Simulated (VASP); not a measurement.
# Sr2CuTeO5 (a cell with a defect) in VASP: single point with PBE

Aim: the single point of Sr2CuTeO5 (a cell with a defect) with PBE.

Program: VASP 6.6.1. These are calculated values, not measurements. Logs are shortened: lines on timing, memory, paths and dates and some standing lists are left out, and cuts for length are marked.

**1. The cell of the first run**

The cell holds a defect, 9 atoms: a = 5.325 Å, b = 5.353 Å, c = 5.674 Å, α = 61.60°, β = 60.93°, γ = 89.39°.

**2. Single point, PBE**

INCAR reads:

```
PREC = Accurate
ENCUT = 520
EDIFF = 1E-6
ISMEAR = -1
SIGMA = 0.058
LREAL = F
LASPH = T
NELM = 120
ALGO = Normal
ISIF = 2
LWAVE = F
LCHARG = F
GGA = PE
NBANDS = 44
GGA_COMPAT = F
```

KPOINTS reads:

```
Automatic mesh
0
Gamma
  4 4 4
  0.5 0 0.5
```

POSCAR reads:

```
Sr2CuTeO5
1.0
    0.0285370000      5.3244180000     -0.0423630000
    5.3532850000      0.0285370000      0.0042270000
    2.6876160000      2.7094980000     -4.1994030000
O Sr Cu Te
5 2 1 1
Direct
    0.2036690000      0.2889110000      0.9969380000
    0.3056320000      0.7924800000      0.0089220000
    0.6868180000      0.1806100000      0.0296380000
    0.2967030000      0.2859130000      0.4334720000
    0.7151300000      0.7096630000      0.5526720000
    0.7327540000      0.2575690000      0.4961770000
    0.2501220000      0.7490420000      0.4948750000
    0.0304490000      0.0082440000      0.9664640000
    0.5029780000      0.5005450000      0.9988370000
```

Potentials or basis: VASP PAW PBE potentials, release 64 (O, Sr_sv, Cu, Te).

Launch:

```sh
$ cat potpaw_PBE.64/O/POTCAR potpaw_PBE.64/Sr_sv/POTCAR potpaw_PBE.64/Cu/POTCAR potpaw_PBE.64/Te/POTCAR > POTCAR
$ mpirun -np 1 vasp_std > vasp.out
```

OUTCAR:

```text
PREC = Accurate
   ENCUT = 520
   EDIFF = 1E-6
   ISMEAR = -1
   LREAL = F
   LASPH = T
   NELM = 120
   ISIF = 2
   GGA = PE

 ion  position               nearest neighbor table
   1  0.204  0.289  0.997-   8 1.89   9 1.97   7 2.63   6 2.64   6 2.95   7 3.05
   2  0.306  0.792  0.009-   9 1.88   8 1.89   7 2.52   6 2.58   6 3.10   7 3.18
   3  0.687  0.181  0.030-   9 1.94   8 1.99   7 2.46   6 2.74   6 2.98   7 3.17
   4  0.297  0.286  0.433-   9 1.82   8 2.23   6 2.51   7 2.66   7 2.72   6 2.84
   5  0.715  0.710  0.553-   9 1.87   6 2.58   7 2.64   7 2.70   6 2.79
   6  0.733  0.258  0.496-   4 2.51   2 2.58   5 2.58   1 2.64   3 2.74   5 2.79   4 2.84   1 2.95
                             3 2.98   2 3.10   8 3.15   9 3.31   9 3.38   8 3.42   9 3.43   9 3.44
   7  0.250  0.749  0.495-   3 2.46   2 2.52   1 2.63   5 2.64   4 2.66   5 2.70   4 2.72   1 3.05
                             3 3.17   2 3.18   8 3.30   9 3.35   8 3.35   9 3.37   9 3.40   8 3.42
   8  0.030  0.008  0.966-   1 1.89   2 1.89   3 1.99   4 2.23   6 3.15   7 3.30   7 3.35   7 3.42
                             6 3.42   6 3.48   7 3.50   6 3.53
   9  0.503  0.501  0.999-   4 1.82   5 1.87   2 1.88   3 1.94   1 1.97   6 3.31   7 3.35   7 3.37
                             6 3.38   7 3.40   6 3.43   7 3.44   6 3.44

  LATTYP: Found a triclinic cell.
 ALAT       =     5.3246629962
 B/A-ratio  =     1.4104349979
 C/A-ratio  =     1.0656961922
 COS(alpha) =     0.0054897759
 COS(beta)  =     0.4858931813
 COS(gamma) =     0.7013857106

  Lattice vectors:

 A1 = (  -0.0285370000,  -5.3244180000,   0.0423630000)
 A2 = (   5.3247480000,  -5.2958810000,   0.0465900000)
 A3 = (  -2.6876160000,  -2.7094980000,   4.1994030000)

Analysis of symmetry for initial positions (statically):
=====================================================================
 Subroutine PRICEL returns:
 Original cell was already a primitive cell.

 Routine SETGRP: Setting up the symmetry group for a
 triclinic supercell.

 Subroutine GETGRP returns: Found  1 space group operations
 (whereof  1 operations were pure point group operations)
 out of a pool of  2 trial point group operations.

The static configuration has the point symmetry C_1 .

Analysis of symmetry for dynamics (positions and initial velocities):
=====================================================================
 Subroutine PRICEL returns:
 Original cell was already a primitive cell.

 Routine SETGRP: Setting up the symmetry group for a
 triclinic supercell.

 Subroutine GETGRP returns: Found  1 space group operations
 (whereof  1 operations were pure point group operations)
 out of a pool of  2 trial point group operations.

The dynamic configuration has the point symmetry C_1 .

 Subroutine INISYM returns: Found  1 space group operations
 (whereof  1 operations are pure point group operations),
 and found     1 'primitive' translations

----------------------------------------------------------------------------------------

                                     Primitive cell

  volume of cell :     119.1416

  direct lattice vectors                    reciprocal lattice vectors
     0.028537000  5.324418000 -0.042363000    -0.001101977  0.188783374  0.121099709
     5.353285000  0.028537000  0.004227000     0.186707129 -0.000050217  0.119460077
     2.687616000  2.709498000 -4.199403000     0.000199051 -0.001904471 -0.239230479

  length of vectors
     5.324662996  5.353362730  5.674473080     0.224288912  0.221653479  0.239238142

  position of ions in fractional coordinates (direct lattice)
     0.203669000  0.288911000  0.996938000
     0.305632000  0.792480000  0.008922000
     0.686818000  0.180610000  0.029638000
     0.296703000  0.285913000  0.433472000
     0.715130000  0.709663000  0.552672000
     0.732754000  0.257569000  0.496177000
     0.250122000  0.749042000  0.494875000
     0.030449000  0.008244000  0.966464000
     0.502978000  0.500545000  0.998837000

  ion indices of the primitive-cell ions
   primitive index   ion index
                 1           1
                 2           2
                 3           3
                 4           4
                 5           5
                 6           6
                 7           7
                 8           8
                 9           9

----------------------------------------------------------------------------------------

 KPOINTS: Automatic mesh

Automatic generation of k-mesh.
 Grid dimensions read from file:
 generate k-points for:    4    4    4

 Generating k-lattice:

  Cartesian coordinates                     Fractional coordinates (reciprocal lattice)
    -0.000275494  0.047195843  0.030274927     0.250000000  0.000000000 -0.000000000
     0.046676782 -0.000012554  0.029865019     0.000000000  0.250000000  0.000000000
     0.000049763 -0.000476118 -0.059807620     0.000000000  0.000000000  0.250000000

  Length of vectors
     0.056072228  0.055413370  0.059809535

  Shift w.r.t. Gamma in fractional coordinates (k-lattice)
     0.500000000  0.000000000  0.500000000

 Subroutine IBZKPT returns following result:
 ===========================================

 Found     32 irreducible k-points:

 Following reciprocal coordinates:
            Coordinates               Weight
  0.125000 -0.000000  0.125000      2.000000
  0.375000  0.000000  0.125000      2.000000
 -0.375000  0.000000  0.125000      2.000000
 -0.125000 -0.000000  0.125000      2.000000
  0.125000  0.250000  0.125000      2.000000
  0.375000  0.250000  0.125000      2.000000
[... 16 lines left out ...]
 -0.375000  0.250000  0.375000      2.000000
 -0.125000  0.250000  0.375000      2.000000
 [... further k-points ...]
   k-points           NKPTS =     32   k-points in BZ     NKDIM =     32   number of bands    NBANDS=     44
   number of dos      NEDOS =    301   number of ions     NIONS =      9
   total plane-waves  NPLWV =  67200
   dimension x,y,z NGX =    40 NGY =   40 NGZ =   42
   dimension x,y,z NGXF=    80 NGYF=   80 NGZF=   84
   ions per type =               5   2   1   1
   NGX,Y,Z   is equivalent  to a cutoff of  12.49, 12.42, 12.30 a.u.
   NGXF,Y,Z  is equivalent  to a cutoff of  24.98, 24.84, 24.61 a.u.
 SYSTEM =  unknown system
   PREC   = accura    normal or accurate (medium, high low for compatibility)
   ISTART =      0    job   : 0-new  1-cont  2-samecut
   ICHARG =      2    charge: 1-file 2-atom 10-const
   ISPIN  =      1    spin polarized calculation?
   LNONCOLLINEAR =      F non collinear calculations
   LSORBIT =      F    spin-orbit coupling
   LASPH  =      T    aspherical Exc in radial PAW
   ENCUT  =  520.0 eV  38.22 Ry    6.18 a.u.   9.90  9.95 10.55*2*pi/ulx,y,z
   NELM   =    120;   NELMIN=  2; NELMDL= -5     # of ELM steps
   EDIFF  = 0.1E-05   stopping-criterion for ELM
   LREAL  =      F    real-space projection
   EDIFFG = 0.1E-04   stopping-criterion for IOM
   NSW    =      0    number of steps for IOM
   IBRION =     -1    ionic relax: 0-MD 1-quasi-New 2-CG
   NFREE  =      0    steps in history (QN), initial steepest desc. (CG)
   ISIF   =      2    stress and relaxation
   ISYM   =      2    0-nonsym 1-usesym 2-fastsym
   POTIM  = 0.5000    time-step for ionic-motion
   TEBEG  =    0.0;   TEEND  =   0.0 temperature during run
   PSTRESS=    0.0 pullay stress
   NELECT =      67.0000    total number of electrons
   NUPDOWN=      -1.0000    fix difference up-down
   EMIN   =  10.00;   EMAX   =-10.00  energy-range for DOS
   EFERMI =   0.00;   METHOD = LEGACY
   ISMEAR =    -1;   SIGMA  =   0.06  broadening in eV -4-tet -1-fermi 0-gaus
   EFERMI_NEDOS =   21; number of points for ismear=-14 and -15
   IALGO  =     38    algorithm
   IMIX   =      4    mixing-type and parameters
     AMIX     =   0.40;   BMIX     =  1.00
     AMIX_MAG =   1.60;   BMIX_MAG =  1.00
  volume/ion in A,a.u.               =      13.24        89.33
  Fermi-wavevector in a.u.,A,eV,Ry     =   1.351280  2.553548 24.843649  1.825957
  Thomas-Fermi vector in A             =   2.478715
   LORBIT       =      0    0 simple, 1 ext, 2 COOP (PROOUT), +10 PAW based schemes
   GGA     = PE    functional components
   LHFCALC =     F    Hartree Fock is set to
   AEXX    =    0.0000 exact exchange contribution
   IVDW    =     0    specifies the selected vdW correction
   LEPSILON=     F    determine dielectric tensor
   LRPA    =     F    only Hartree local field effects (RPA)
 non-spin polarized calculation
  energy-cutoff  :      520.00
  volume of cell :      119.14
 maximum number of plane-waves:      3221
   NGX = 19   NGY = 19   NGZ = 21

 number of electron      67.0000009 magnetization

 Free energy of the ion-electron system (eV)
  ---------------------------------------------------
  ext. energy  EPLUGINS =         0.00000000
  ---------------------------------------------------
  free energy    TOTEN  =       -48.93407929 eV

  energy without entropy =      -48.91386972  energy(sigma->0) =      -48.92397450

 E-fermi :   6.0421     XC(G=0): -10.9109

 val. band max:        6.0320661058   @ k =   0.3750   0.5000   0.3750
 cond. band min:       6.1514622898   @ k =  -0.3750   0.0000   0.1250
 fundamental gap:      0.1193961841
 Fermi energy:         6.0420927821

 k-point     1 :       0.1250   -0.0000    0.1250
  band No.  band energies     occupation
      1     -28.6224      2.00000
      2     -28.4319      2.00000
      3     -15.3762      2.00000
      4     -13.7091      2.00000
      5     -13.3112      2.00000
      6     -12.4191      2.00000
[... 36 lines left out ...]
     43      12.3215      0.00000
     44      12.7335      0.00000

 k-point     2 :       0.3750    0.0000    0.1250
  band No.  band energies     occupation
      1     -28.6164      2.00000
      2     -28.4351      2.00000
      3     -15.4043      2.00000
      4     -13.7816      2.00000
      5     -13.4284      2.00000
      6     -12.6374      2.00000
[... 1026 lines left out ...]
 k-point    24 :      -0.1250    0.2500    0.3750
  band No.  band energies     occupation
      1     -28.6160      2.00000
      2     -28.4347      2.00000
      3     -15.3898      2.00000
      4     -13.8016      2.00000
      5     -13.6189      2.00000
      6     -12.5314      2.00000
[... 36 lines left out ...]
     43      12.8128      0.00000
     44      13.0010      0.00000

 [... further k-points ...]

------------------------ aborting loop because EDIFF is reached ----------------------------------------

  FORCE on cell =-STRESS in cart. coord.  units (eV):
  Direction    XX          YY          ZZ          XY          YZ          ZX
  --------------------------------------------------------------------------------------
  -------------------------------------------------------------------------------------
  Total       12.1500739      9.2646627     19.8128200     -4.2461211      0.6285309     -0.1555634
  in kB      163.3901645    124.5881121    266.4362335    -57.1004285      8.4522753     -2.0919652
  external PRESSURE =     184.8048367 kB  Pullay stress =       0.0000000 kB

 VOLUME and BASIS-vectors are now :
 -----------------------------------------------------------------------------
  energy-cutoff  :      520.00
  volume of cell :      119.14
      direct lattice vectors                 reciprocal lattice vectors
     0.028537000  5.324418000 -0.042363000    -0.001101977  0.188783374  0.121099709
     5.353285000  0.028537000  0.004227000     0.186707129 -0.000050217  0.119460077
     2.687616000  2.709498000 -4.199403000     0.000199051 -0.001904471 -0.239230479

 POSITION                                       TOTAL-FORCE (eV/Angst)
 -----------------------------------------------------------------------------------
      4.23182      3.79387     -4.19395         2.285773      1.053127     -0.428713
      4.27507      1.67410     -0.04706         1.240337     -1.360408      0.205348
      1.06611      3.74236     -0.15279        -1.398926      0.971283      0.724865
      2.70405      2.76242     -1.83168         0.167335     -0.425647     -4.930314
      5.30481      5.32537     -2.34819        -0.021943      0.210143      3.102192
      2.73328      5.25323     -2.11360        -0.291876      0.693343     -0.057214
      5.34701      2.69399     -2.08561         0.151601     -0.095145     -0.099993
      2.64249      2.78099     -4.05983        -0.775685     -1.641879     -0.450110
      5.37840      5.39870     -4.21371        -1.356616      0.595182      1.933938
 -----------------------------------------------------------------------------------
    total drift:                               -0.000475     -0.000103     -0.000647

  FREE ENERGIE OF THE ION-ELECTRON SYSTEM (eV)
  ---------------------------------------------------
  free  energy   TOTEN  =       -48.9340792854 eV

  energy  without entropy=      -48.9138697157  energy(sigma->0) =      -48.92397450
```

It took 3.8 min on 1 thread of Intel Xeon Platinum 8375C at 2.90GHz (Ice Lake), shared host; peak memory 0.35 GiB.

Results:

- Free energy: -48.9341 eV
- Pressure: 18.5 GPa
- Largest force: 4.951 eV/Å
- Band gap on the k mesh: zero (an odd number of electrons rules out a gap without spin polarisation)

Forces on the atoms (eV/Å):
```
O    2.286  1.053 -0.429
O    1.240 -1.360  0.205
O   -1.399  0.971  0.725
O    0.167 -0.426 -4.930
O   -0.022  0.210  3.102
Sr  -0.292  0.693 -0.057
Sr   0.152 -0.095 -0.100
Cu  -0.776 -1.642 -0.450
Te  -1.357  0.595  1.934
```

Stress tensor (GPa, compression positive):
```
16.34 -5.71 -0.21
-5.71 12.46  0.85
-0.21  0.85 26.64
```

Caveat: spin-orbit coupling is left out, which moves the levels of the heavy elements; an odd number of electrons without spin polarisation forces a metal; a magnetic or distorted state may lie lower; semilocal functionals often make such compounds metallic where correlation or magnetic order opens a gap, which also shifts bond lengths. With open d or f shells a metallic result of PBE can be an artefact of self-interaction; +U or a hybrid may open a gap.
